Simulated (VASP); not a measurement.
# Si3O2 (P321) in VASP: relaxation of cell and atoms with PBE

Aim: the relaxation of cell and atoms of Si3O2 with PBE.

All numbers are computed with VASP 6.6.1; they aren't measurements. Logs are shortened: lines on timing, memory, paths and dates and some standing lists are left out, and cuts for length are marked.

## Step 1: The cell of the first run

It takes space group P321 (No. 150, trigonal). Conventional cell: a = 4.345 Å, b = 4.345 Å, c = 4.932 Å, α = 90.00°, β = 90.00°, γ = 120.00°. Within 2.5 Å of Si (site symmetry 2) lie 2 O at 1.91 Å and 4 Si at 2.39 Å. O (site symmetry 3) has 3 Si at 1.91 Å within 2.5 Å.

The cell was generated, and may not be a known phase.

## Step 2: Relaxation of cell and atoms, PBE

Contents of INCAR:

```
ALGO = Normal
EDIFF = 1E-7
EDIFFG = -0.01
ENCUT = 600
GGA = PE
IBRION = 2
ISIF = 3
ISMEAR = 0
LASPH = True
LCHARG = False
LREAL = False
LWAVE = False
NELM = 60
NSW = 100
PREC = Accurate
SIGMA = 0.1
```

Contents of KPOINTS:

```
k-points
0
Gamma
  12 12 8
```

Contents of POSCAR:

```
Si3O2
1.0
    4.3450349850      0.0000000000      0.0000000000
   -2.1725174925      3.7629106773      0.0000000000
    0.0000000000      0.0000000000      4.9321374501
Si O
3 2
Direct
    0.3688002386      0.3688002386      0.0000000000
    0.6311997614      0.0000000000      0.0000000000
    0.0000000000      0.6311997614      0.0000000000
    0.3333333333      0.6666666667      0.2690267236
    0.6666666667      0.3333333333      0.7309732764
```

Potentials or basis: VASP PAW PBE potentials, release 64 (Si, O).

Command:

```console
cat potpaw_PBE.64/Si/POTCAR potpaw_PBE.64/O/POTCAR > POTCAR
mpirun -np 1 vasp_std > vasp.out
```

OUTCAR:

```text
EDIFF = 1E-7
   EDIFFG = -0.01
   ENCUT = 600
   GGA = PE
   IBRION = 2
   ISIF = 3
   ISMEAR = 0
   LASPH = True
   LREAL = False
   NELM = 60
   NSW = 100
   PREC = Accurate

 ion  position               nearest neighbor table
   1  0.369  0.369  0.000-   4 1.91   5 1.91   2 2.39   2 2.39   3 2.39   3 2.39   3 2.78   2 2.78

   2  0.631  0.000  0.000-   5 1.91   4 1.91   3 2.39   1 2.39   1 2.39   3 2.39   1 2.78   3 2.78

   3  0.000  0.631  0.000-   4 1.91   5 1.91   2 2.39   2 2.39   1 2.39   1 2.39   1 2.78   2 2.78

   4  0.333  0.667  0.269-   3 1.91   2 1.91   1 1.91
   5  0.667  0.333  0.731-   2 1.91   3 1.91   1 1.91

  LATTYP: Found a hexagonal cell.
 ALAT       =     4.3450349850
 C/A-ratio  =     1.1351203079

  Lattice vectors:

 A1 = (   4.3450349850,   0.0000000000,   0.0000000000)
 A2 = (  -2.1725174925,   3.7629106773,   0.0000000000)
 A3 = (   0.0000000000,   0.0000000000,   4.9321374501)

Analysis of symmetry for initial positions (statically):
=====================================================================
 Subroutine PRICEL returns:
 Original cell was already a primitive cell.

 Routine SETGRP: Setting up the symmetry group for a
 hexagonal supercell.

 Subroutine GETGRP returns: Found  6 space group operations
 (whereof  6 operations were pure point group operations)
 out of a pool of 24 trial point group operations.

The static configuration has the point symmetry D_3 .

Analysis of symmetry for dynamics (positions and initial velocities):
=====================================================================
 Subroutine PRICEL returns:
 Original cell was already a primitive cell.

 Routine SETGRP: Setting up the symmetry group for a
 hexagonal supercell.

 Subroutine GETGRP returns: Found  6 space group operations
 (whereof  6 operations were pure point group operations)
 out of a pool of 24 trial point group operations.

The dynamic configuration has the point symmetry D_3 .

 Subroutine INISYM returns: Found  6 space group operations
 (whereof  6 operations are pure point group operations),
 and found     1 'primitive' translations

----------------------------------------------------------------------------------------

                                     Primitive cell

  volume of cell :      80.6403

  direct lattice vectors                    reciprocal lattice vectors
[... 104 lines left out ...]
   NELECT =      24.0000    total number of electrons
   NUPDOWN=      -1.0000    fix difference up-down
   EMIN   =  10.00;   EMAX   =-10.00  energy-range for DOS
   EFERMI =   0.00;   METHOD = LEGACY
   ISMEAR =     0;   SIGMA  =   0.10  broadening in eV -4-tet -1-fermi 0-gaus
   EFERMI_NEDOS =   21; number of points for ismear=-14 and -15
   IALGO  =     38    algorithm
   IMIX   =      4    mixing-type and parameters
     AMIX     =   0.40;   BMIX     =  1.00
     AMIX_MAG =   1.60;   BMIX_MAG =  1.00
  volume/ion in A,a.u.               =      16.13       108.84
  Fermi-wavevector in a.u.,A,eV,Ry     =   1.093019  2.065507 16.254758  1.194691
  Thomas-Fermi vector in A             =   2.229296
   LORBIT       =      0    0 simple, 1 ext, 2 COOP (PROOUT), +10 PAW based schemes
   GGA     = PE    functional components
   LHFCALC =     F    Hartree Fock is set to
   AEXX    =    0.0000 exact exchange contribution
   IVDW    =     0    specifies the selected vdW correction
   LEPSILON=     F    determine dielectric tensor
   LRPA    =     F    only Hartree local field effects (RPA)
 conjugate gradient relaxation of ions
 non-spin polarized calculation
 Gauss-broadening in eV      SIGMA  =   0.10
  energy-cutoff  :      600.00
  volume of cell :       80.64
 maximum number of plane-waves:      2724
 NGX is ok and might be reduce to    36
   NGX = 17   NGY = 17   NGZ = 19

--------------------------------------- Ionic step        1  -------------------------------------------

 number of electron      23.9999998 magnetization

 Free energy of the ion-electron system (eV)
  ---------------------------------------------------
  ext. energy  EPLUGINS =         0.00000000
  ---------------------------------------------------
  free energy    TOTEN  =       -27.49442374 eV

  energy without entropy =      -27.49286564  energy(sigma->0) =      -27.49364469

------------------------ aborting loop because EDIFF is reached ----------------------------------------

  FORCE on cell =-STRESS in cart. coord.  units (eV):
  Direction    XX          YY          ZZ          XY          YZ          ZX
  --------------------------------------------------------------------------------------
  -------------------------------------------------------------------------------------
  Total        0.1327872      0.1327872      0.1993990      0.0000000     -0.0000000      0.0000000
  in kB        2.6382417      2.6382417      3.9616961      0.0000000     -0.0000000      0.0000000
  external PRESSURE =       3.0793932 kB  Pullay stress =       0.0000000 kB
[... 260 lines left out ...]
--------------------------------------- Ionic step        8  -------------------------------------------

 number of electron      23.9999998 magnetization

 Free energy of the ion-electron system (eV)
  ---------------------------------------------------
  ext. energy  EPLUGINS =         0.00000000
  ---------------------------------------------------
  free energy    TOTEN  =       -27.49502778 eV

  energy without entropy =      -27.49342659  energy(sigma->0) =      -27.49422718

 E-fermi :   4.5568     XC(G=0):  -8.9816

 val. band max:        4.5396915033   @ k =   0.3333   0.3333   0.3750
 cond. band min:       4.5617837146   @ k =   0.3333   0.3333   0.1250
 fundamental gap:      0.0220922113
 Fermi energy:         4.5567929062

 k-point     1 :       0.0000    0.0000    0.0000
  band No.  band energies     occupation
      1     -15.8998      2.00000
      2     -15.1076      2.00000
      3      -6.0821      2.00000
      4      -2.2100      2.00000
      5      -2.2100      2.00000
      6      -1.6578      2.00000
[... 433 lines left out ...]
      3      -6.0269      2.00000
      4      -3.1297      2.00000
      5      -2.5419      2.00000
      6      -1.7230      2.00000
[... 8 lines left out ...]
     15       6.5249      0.00000
     16       9.0548      0.00000

 [... further k-points ...]

------------------------ aborting loop because EDIFF is reached ----------------------------------------

  FORCE on cell =-STRESS in cart. coord.  units (eV):
  Direction    XX          YY          ZZ          XY          YZ          ZX
  --------------------------------------------------------------------------------------
  -------------------------------------------------------------------------------------
  Total       -0.0108322     -0.0108322      0.0173447      0.0000000      0.0000000      0.0000000
  in kB       -0.2137624     -0.2137624      0.3422817      0.0000000      0.0000000      0.0000000
  external PRESSURE =      -0.0284143 kB  Pullay stress =       0.0000000 kB
[... 20 lines left out ...]
  FREE ENERGIE OF THE ION-ELECTRON SYSTEM (eV)
  ---------------------------------------------------
  free  energy   TOTEN  =       -27.4950277766 eV

  energy  without entropy=      -27.4934265899  energy(sigma->0) =      -27.49422718

 reached required accuracy - stopping structural energy minimisation
```

CONTCAR:

```text
Si3O2
   1.00000000000000
     4.3521925645792576    0.0000000000000000    0.0000000000000000
    -2.1760962822896288    3.7691093230450381   -0.0000000000000000
     0.0000000000000000   -0.0000000000000000    4.9493401318096657
  Si              O
     3     2
Direct
     0.3703900400765459    0.3703900400765459    1.0000000000000000
     0.6296099599234541    0.0000000000000000    1.0000000000000000
     1.0000000000000000    0.6296099599234541    1.0000000000000000
     0.3333333332999970    0.6666666667000030    0.2688957706971337
     0.6666666667000030    0.3333333332999970    0.7311042293028662

  0.00000000E+00  0.00000000E+00  0.00000000E+00
  0.00000000E+00  0.00000000E+00  0.00000000E+00
  0.00000000E+00  0.00000000E+00  0.00000000E+00
  0.00000000E+00  0.00000000E+00  0.00000000E+00
  0.00000000E+00  0.00000000E+00  0.00000000E+00
```

It took 12 min on 1 thread of Intel Xeon 8259CL, shared host; peak memory 0.34 GiB.

What came out:

* Free energy: -27.4950 eV
* Relaxed volume: 16.24 Å³/atom
* Relaxed cell: a = 4.352 Å, b = 4.352 Å, c = 4.949 Å, α = 90.00°, β = 90.00°, γ = 120.00°
* Space group after relaxing (to 0.1 Å): P321 (No. 150)
* Energy gained by relaxing: 0.1 meV/atom
* Ionic steps: 8
* Pressure after relaxing: 0.0 GPa
* Largest force after relaxing: 0.007 eV/Å
* Band gap on the k mesh: zero (bands 12 and 13 overlap by 0.12 eV)

Forces in eV/Å, atoms in the order of the input:
```
Si  -0.001 -0.002  0.000
Si   0.002  0.000  0.000
Si  -0.001  0.002  0.000
O    0.000  0.000 -0.007
O    0.000  0.000  0.007
```

The path:
| step | energy change (eV) | largest force (eV/Å) | pressure (GPa) | volume (Å³) |
| --- | --- | --- | --- | --- |
| 1 | 0.0000 | 0.0532 | 0.31 | 80.64 |
| 2 | -0.0002 | 0.0453 | -0.20 | 81.00 |
| 3 | -0.0003 | 0.0257 | 0.00 | 80.86 |
| 4 | -0.0004 | 0.0194 | 0.01 | 80.90 |
| 5 | -0.0005 | 0.0163 | 0.05 | 80.97 |
| 6 | -0.0005 | 0.0188 | 0.06 | 81.00 |
| 7 | -0.0006 | 0.0114 | 0.02 | 81.11 |
| 8 | -0.0006 | 0.0067 | 0.00 | 81.19 |

Final structure:
```xyz
5
Lattice="4.3522 0.0000 0.0000 -2.1761 3.7691 0.0000 0.0000 0.0000 4.9493" Properties=species:S:1:pos:R:3 pbc="T T T"
Si    0.8060    1.3960    4.9493
Si    2.7402    0.0000    4.9493
Si    2.9821    2.3731    4.9493
O     0.0000    2.5127    1.3309
O     2.1761    1.2564    3.6185
```

The gap in the log of VASP goes by the Fermi energy; the results here count the filled bands.